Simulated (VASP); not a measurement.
# Ag16B (a cell with a defect) in VASP: single point with PBE

Aim: the single point of Ag16B (a cell with a defect) with PBE.

Everything below comes from runs of VASP 6.6.1. Logs are shortened: lines on timing, memory, paths and dates and some standing lists are left out, and cuts for length are marked.

### 1 The cell of the first run

The cell holds a defect, 17 atoms: a = 7.311 Å, b = 7.311 Å, c = 7.311 Å, α = 109.47°, β = 109.47°, γ = 109.47°.

### 2 Single point, PBE

Contents of INCAR:

```
PREC     = Accurate       # precision mode
ENCUT    = 420            # plane-wave cutoff, eV
EDIFF    = 1E-6           # SCF threshold, eV
ISMEAR   = -1             # smearing method
SIGMA    = 1.0            # smearing width, eV
LREAL    = False          # projectors in reciprocal space
LASPH    = True           # aspherical terms in the spheres
NELM     = 120            # most SCF steps
ALGO     = Normal         # electronic algorithm
ISIF     = 2              # what is computed and relaxed
LWAVE    = False          # write WAVECAR
LCHARG   = True           # write CHGCAR
GGA      = PE             # functional
LELF     = True           # ELF
LVHAR    = True         
NBANDS   = 104            # bands
GGA_COMPAT= False
```

Contents of KPOINTS:

```
Automatic mesh
0
Gamma
  3 3 3
```

Contents of POSCAR:

```
Ag16B
1.0
   -4.2207197300      4.2207197300      4.2207197300
    4.2207197300     -4.2207197300      4.2207197300
    4.2207197300      4.2207197300     -4.2207197300
Ag B
16 1
Direct
    0.0005957515      0.0004871207      0.0001249787
    0.0006819927      0.2505456575      0.7501563009
    0.0005180396      0.5004211687      0.5001102028
    0.0006514292      0.7505282754      0.2501561505
    0.2507219308      0.0005074964      0.7501855614
    0.2370904879      0.2369151623      0.5002099488
    0.2368636308      0.5004703309      0.2365293277
    0.2505858166      0.7503940566      0.0001254525
    0.5007065466      0.0004502787      0.5002001163
    0.5005652200      0.2366569125      0.2365023181
    0.5006572659      0.5004548122      0.0003071751
    0.5005229286      0.7639962391      0.7638005379
    0.7507009948      0.0004541879      0.2501396841
    0.7505736468      0.2504058709      0.0001106446
    0.7642112498      0.5004911804      0.7638406969
    0.7644497163      0.7642968987      0.5002701281
    0.5007521549      0.5005751709      0.5000417310
```

Potentials or basis: VASP PAW PBE potentials, release 64 (Ag, B).

The run is started by

```
$ cat potpaw_PBE.64/Ag/POTCAR potpaw_PBE.64/B/POTCAR > POTCAR
$ mpirun -np 1 vasp_std > vasp.out
```

OUTCAR:

```text
PREC = Accurate
   ENCUT = 420
   EDIFF = 1E-6
   ISMEAR = -1
   LREAL = False
   LASPH = True
   NELM = 120
   ISIF = 2
   GGA = PE

 ion  position               nearest neighbor table
   1  0.001  0.000  0.000-  13 2.98  14 2.98   4 2.98   2 2.98   5 2.98   8 2.98  16 2.99  10 2.99
                             7 2.99  15 2.99  12 2.99   6 2.99
   2  0.001  0.251  0.750-  16 2.90   6 2.90   7 2.90  15 2.90   8 2.98   3 2.98  11 2.98   9 2.98
                            13 2.98   1 2.98  14 2.98   5 2.98
   3  0.001  0.500  0.500-   2 2.98  13 2.98  14 2.98   8 2.98   4 2.98   5 2.99   7 2.99  16 2.99
                            10 2.99  12 2.99  15 2.99   6 2.99
   4  0.001  0.751  0.250-   7 2.90  15 2.90  16 2.90   6 2.90  13 2.98   8 2.98   1 2.98  11 2.98
                             5 2.98   9 2.98   3 2.98  14 2.99
   5  0.251  0.001  0.750-  16 2.90  12 2.90  10 2.90   6 2.90  14 2.98  11 2.98   9 2.98   4 2.98
                             8 2.98   1 2.98   2 2.98   3 2.99
   6  0.237  0.237  0.500-  17 2.23   2 2.90   5 2.90   4 2.90  13 2.90   3 2.99   9 2.99   1 2.99
                            11 2.99  12 3.15  15 3.15  10 3.15   7 3.15
   7  0.237  0.500  0.237-  17 2.23   4 2.90  14 2.90   8 2.90   2 2.90   3 2.99   1 2.99   9 2.99
                            11 2.99   6 3.15  12 3.15  10 3.15  16 3.15
   8  0.251  0.750  0.000-  12 2.90  10 2.90   7 2.90  15 2.90   2 2.98   4 2.98  11 2.98   3 2.98
                             5 2.98   9 2.98   1 2.98  13 2.99
   9  0.501  0.000  0.500-  14 2.98   5 2.98   2 2.98  13 2.98   4 2.98   8 2.98  16 2.99  10 2.99
                             7 2.99  15 2.99  12 2.99   6 2.99
  10  0.501  0.237  0.237-  17 2.23   8 2.90   5 2.90  13 2.90  14 2.90   9 2.99   3 2.99   1 2.99
                            11 2.99   6 3.15  15 3.15   7 3.15  16 3.15
  11  0.501  0.500  0.000-   5 2.98  14 2.98   2 2.98   4 2.98  13 2.98   8 2.98  16 2.99  10 2.99
                            15 2.99   7 2.99  12 2.99   6 2.99
  12  0.501  0.764  0.764-  17 2.23   8 2.90   5 2.90  13 2.90  14 2.90   3 2.99  11 2.99   9 2.99
                             1 2.99   6 3.15  15 3.15   7 3.15  16 3.15
  13  0.751  0.000  0.250-  16 2.90  10 2.90  12 2.90   6 2.90   4 2.98   1 2.98   3 2.98  14 2.98
                            11 2.98   2 2.98   9 2.98   8 2.99
  14  0.751  0.250  0.000-   7 2.90  15 2.90  10 2.90  12 2.90   5 2.98   9 2.98   1 2.98  11 2.98
                            13 2.98   3 2.98   2 2.98   4 2.99
  15  0.764  0.500  0.764-  17 2.23   4 2.90  14 2.90   8 2.90   2 2.90   1 2.99  11 2.99   9 2.99
                             3 2.99   6 3.15  12 3.15  10 3.15  16 3.15
  16  0.764  0.764  0.500-  17 2.23   2 2.90   5 2.90  13 2.90   4 2.90   1 2.99   9 2.99   3 2.99
                            11 2.99  15 3.15  12 3.15   7 3.15  10 3.15
  17  0.501  0.501  0.500-  16 2.23  10 2.23   7 2.23  15 2.23  12 2.23   6 2.23

  LATTYP: Found a body centered cubic cell.
 ALAT       =     8.4414394600

  Lattice vectors:

 A1 = (  -4.2207197300,   4.2207197300,   4.2207197300)
 A2 = (   4.2207197300,  -4.2207197300,   4.2207197300)
 A3 = (   4.2207197300,   4.2207197300,  -4.2207197300)

Analysis of symmetry for initial positions (statically):
=====================================================================
 Subroutine PRICEL returns:
 Original cell was already a primitive cell.

 Routine SETGRP: Setting up the symmetry group for a
 body centered cubic supercell.

 Subroutine GETGRP returns: Found  1 space group operations
 (whereof  1 operations were pure point group operations)
 out of a pool of 48 trial point group operations.

The static configuration has the point symmetry C_1 .

Analysis of symmetry for dynamics (positions and initial velocities):
=====================================================================
 Subroutine PRICEL returns:
 Original cell was already a primitive cell.

 Routine SETGRP: Setting up the symmetry group for a
 body centered cubic supercell.

 Subroutine GETGRP returns: Found  1 space group operations
 (whereof  1 operations were pure point group operations)
 out of a pool of 48 trial point group operations.

The dynamic configuration has the point symmetry C_1 .

 Subroutine INISYM returns: Found  1 space group operations
 (whereof  1 operations are pure point group operations),
 and found     1 'primitive' translations

----------------------------------------------------------------------------------------

                                     Primitive cell

  volume of cell :     300.7596

  direct lattice vectors                    reciprocal lattice vectors
    -4.220719730  4.220719730  4.220719730     0.000000000  0.118463208  0.118463208
     4.220719730 -4.220719730  4.220719730     0.118463208  0.000000000  0.118463208
     4.220719730  4.220719730 -4.220719730     0.118463208  0.118463208  0.000000000

  length of vectors
     7.310501017  7.310501017  7.310501017     0.167532276  0.167532276  0.167532276

  position of ions in fractional coordinates (direct lattice)
     0.000595752  0.000487121  0.000124979
     0.000681993  0.250545657  0.750156301
     0.000518040  0.500421169  0.500110203
     0.000651429  0.750528275  0.250156150
     0.250721931  0.000507496  0.750185561
     0.237090488  0.236915162  0.500209949
[... 9 lines left out ...]
     0.764449716  0.764296899  0.500270128
     0.500752155  0.500575171  0.500041731

  ion indices of the primitive-cell ions
   primitive index   ion index
                 1           1
                 2           2
                 3           3
                 4           4
                 5           5
                 6           6
[... 9 lines left out ...]
                16          16
                17          17

----------------------------------------------------------------------------------------

 KPOINTS: Automatic mesh

Automatic generation of k-mesh.
 Grid dimensions read from file:
 generate k-points for:    3    3    3

 Generating k-lattice:

  Cartesian coordinates                     Fractional coordinates (reciprocal lattice)
     0.000000000  0.039487736  0.039487736     0.333333333  0.000000000  0.000000000
     0.039487736  0.000000000  0.039487736     0.000000000  0.333333333  0.000000000
     0.039487736  0.039487736  0.000000000     0.000000000  0.000000000  0.333333333

  Length of vectors
     0.055844092  0.055844092  0.055844092

  Shift w.r.t. Gamma in fractional coordinates (k-lattice)
     0.000000000  0.000000000  0.000000000

 Subroutine IBZKPT returns following result:
 ===========================================

 Found     14 irreducible k-points:

 Following reciprocal coordinates:
            Coordinates               Weight
  0.000000  0.000000  0.000000      1.000000
  0.333333  0.000000  0.000000      2.000000
  0.000000  0.333333  0.000000      2.000000
  0.000000  0.000000  0.333333      2.000000
  0.333333  0.000000 -0.333333      2.000000
  0.333333 -0.333333  0.000000      2.000000
  0.000000  0.333333 -0.333333      2.000000
  0.333333  0.333333  0.000000      2.000000
  0.000000  0.333333  0.333333      2.000000
  0.333333  0.000000  0.333333      2.000000
 -0.333333 -0.333333 -0.333333      2.000000
 -0.333333  0.333333  0.333333      2.000000
  0.333333 -0.333333  0.333333      2.000000
  0.333333  0.333333 -0.333333      2.000000
   k-points           NKPTS =     14   k-points in BZ     NKDIM =     14   number of bands    NBANDS=    104
   number of dos      NEDOS =    301   number of ions     NIONS =     17
   total plane-waves  NPLWV = 125000
   dimension x,y,z NGX =    50 NGY =   50 NGZ =   50
   dimension x,y,z NGXF=   100 NGYF=  100 NGZF=  100
   ions per type =              16   1
   NGX,Y,Z   is equivalent  to a cutoff of  11.37, 11.37, 11.37 a.u.
   NGXF,Y,Z  is equivalent  to a cutoff of  22.74, 22.74, 22.74 a.u.
 SYSTEM =  unknown system
   PREC   = accura    normal or accurate (medium, high low for compatibility)
   ISTART =      0    job   : 0-new  1-cont  2-samecut
   ICHARG =      2    charge: 1-file 2-atom 10-const
   ISPIN  =      1    spin polarized calculation?
   LNONCOLLINEAR =      F non collinear calculations
   LSORBIT =      F    spin-orbit coupling
   LASPH  =      T    aspherical Exc in radial PAW
   ENCUT  =  420.0 eV  30.87 Ry    5.56 a.u.  12.22 12.22 12.22*2*pi/ulx,y,z
   NELM   =    120;   NELMIN=  2; NELMDL= -5     # of ELM steps
   EDIFF  = 0.1E-05   stopping-criterion for ELM
   LREAL  =      F    real-space projection
   EDIFFG = 0.1E-04   stopping-criterion for IOM
   NSW    =      0    number of steps for IOM
   IBRION =     -1    ionic relax: 0-MD 1-quasi-New 2-CG
   NFREE  =      0    steps in history (QN), initial steepest desc. (CG)
   ISIF   =      2    stress and relaxation
   ISYM   =      2    0-nonsym 1-usesym 2-fastsym
   POTIM  = 0.5000    time-step for ionic-motion
   TEBEG  =    0.0;   TEEND  =   0.0 temperature during run
   PSTRESS=    0.0 pullay stress
   NELECT =     179.0000    total number of electrons
   NUPDOWN=      -1.0000    fix difference up-down
   EMIN   =  10.00;   EMAX   =-10.00  energy-range for DOS
   EFERMI =   0.00;   METHOD = LEGACY
   ISMEAR =    -1;   SIGMA  =   1.00  broadening in eV -4-tet -1-fermi 0-gaus
   EFERMI_NEDOS =   21; number of points for ismear=-14 and -15
   IALGO  =     38    algorithm
   IMIX   =      4    mixing-type and parameters
     AMIX     =   0.40;   BMIX     =  1.00
     AMIX_MAG =   1.60;   BMIX_MAG =  1.00
  volume/ion in A,a.u.               =      17.69       119.39
  Fermi-wavevector in a.u.,A,eV,Ry     =   1.377059  2.602265 25.800626  1.896292
  Thomas-Fermi vector in A             =   2.502247
   LORBIT       =      0    0 simple, 1 ext, 2 COOP (PROOUT), +10 PAW based schemes
   GGA     = PE    functional components
   LHFCALC =     F    Hartree Fock is set to
   AEXX    =    0.0000 exact exchange contribution
   IVDW    =     0    specifies the selected vdW correction
   LEPSILON=     F    determine dielectric tensor
   LRPA    =     F    only Hartree local field effects (RPA)
 non-spin polarized calculation
  energy-cutoff  :      420.00
  volume of cell :      300.76
 maximum number of plane-waves:      5910
 NGX is ok and might be reduce to    50

 number of electron     178.9999908 magnetization

 Free energy of the ion-electron system (eV)
  ---------------------------------------------------
  ext. energy  EPLUGINS =         0.00000000
  ---------------------------------------------------
  free energy    TOTEN  =       -57.60734807 eV

  energy without entropy =      -34.38357468  energy(sigma->0) =      -45.99546138

 E-fermi :   7.8146     XC(G=0): -11.8156

 val. band max:        7.7966626875   @ k =   0.3333  -0.3333   0.0000
 cond. band min:       8.0318885190   @ k =   0.0000   0.3333   0.3333
 fundamental gap:      0.2352258315
 Fermi energy:         7.8146263444

 k-point     1 :       0.0000    0.0000    0.0000
  band No.  band energies     occupation
      1      -1.4020      1.99980
      2       0.6551      1.99845
      3       1.3926      1.99675
      4       1.3926      1.99675
      5       1.4114      1.99669
      6       1.4114      1.99669
[... 93 lines left out ...]
    100      12.1038      0.02706
    101      13.0807      0.01027

 k-point     2 :       0.3333    0.0000    0.0000
  band No.  band energies     occupation
      1      -1.2805      1.99978
      2       0.9136      1.99799
      3       1.2837      1.99709
      4       1.2875      1.99708
      5       1.4003      1.99673
      6       1.5673      1.99614
[... 1341 lines left out ...]
    100      11.2787      0.06070
    101      12.2885      0.02255
 [bands above 101 left out]

------------------------ aborting loop because EDIFF is reached ----------------------------------------

  FORCE on cell =-STRESS in cart. coord.  units (eV):
  Direction    XX          YY          ZZ          XY          YZ          ZX
  --------------------------------------------------------------------------------------
  -------------------------------------------------------------------------------------
  Total        4.6736305      4.6646296      4.6736733      0.0098531      0.0021128      0.0011428
  in kB       24.8969083     24.8489599     24.8971366      0.0524882      0.0112551      0.0060879
  external PRESSURE =      24.8810016 kB  Pullay stress =       0.0000000 kB

 VOLUME and BASIS-vectors are now :
 -----------------------------------------------------------------------------
  energy-cutoff  :      420.00
  volume of cell :      300.76
      direct lattice vectors                 reciprocal lattice vectors
    -4.220719730  4.220719730  4.220719730     0.000000000  0.118463208  0.118463208
     4.220719730 -4.220719730  4.220719730     0.118463208  0.000000000  0.118463208
     4.220719730  4.220719730 -4.220719730     0.118463208  0.118463208  0.000000000

 POSITION                                       TOTAL-FORCE (eV/Angst)
 -----------------------------------------------------------------------------------
      0.00007      0.00099      0.00404        -0.000253      0.000866      0.000339
      4.22080      2.11159     -2.10584         0.000660      0.000109     -0.000121
      4.22078      0.00087      0.00350         0.000522     -0.000019      0.000781
      4.22086     -2.10918      2.11468        -0.000284      0.000988      0.000094
      2.11024      4.22241     -2.10595        -0.000382     -0.000890     -0.000569
      2.11051      2.11199     -0.11060        -0.000196      0.000022      0.010084
[... 9 lines left out ...]
      2.11085      2.11215      4.34091        -0.000983     -0.000369     -0.009930
      2.10979      2.11128      2.11579         0.001374      0.000152     -0.003384
 -----------------------------------------------------------------------------------
    total drift:                               -0.000010      0.000531      0.001480

  FREE ENERGIE OF THE ION-ELECTRON SYSTEM (eV)
  ---------------------------------------------------
  free  energy   TOTEN  =       -57.6073480743 eV

  energy  without entropy=      -34.3835746766  energy(sigma->0) =      -45.99546138
```

Run time: 13 min. Hardware: 1 thread of Intel Xeon 8259CL, shared host; peak memory 0.47 GiB.

What came out:

- Free energy: -57.6073 eV
- Pressure: 2.5 GPa
- Largest force: 0.011 eV/Å
- Band gap on the k mesh: zero (an odd number of electrons rules out a gap without spin polarisation)

Forces in eV/Å, atoms in the order of the input:
```
Ag   0.000  0.001  0.000
Ag   0.001  0.000  0.000
Ag   0.001  0.000  0.001
Ag   0.000  0.001  0.000
Ag   0.000 -0.001 -0.001
Ag   0.000  0.000  0.010
Ag  -0.001  0.010  0.000
Ag   0.001  0.000  0.000
Ag   0.000 -0.001  0.000
Ag   0.009  0.000  0.001
Ag   0.000  0.000  0.000
Ag  -0.011  0.000  0.001
Ag   0.001 -0.001  0.000
Ag   0.001  0.000  0.001
Ag  -0.001 -0.009  0.000
Ag  -0.001  0.000 -0.010
B    0.001  0.000 -0.003
```

Caveat: so wide a smearing shifts energies and pressures.

The gap in the log of VASP goes by the Fermi energy; the results here count the filled bands.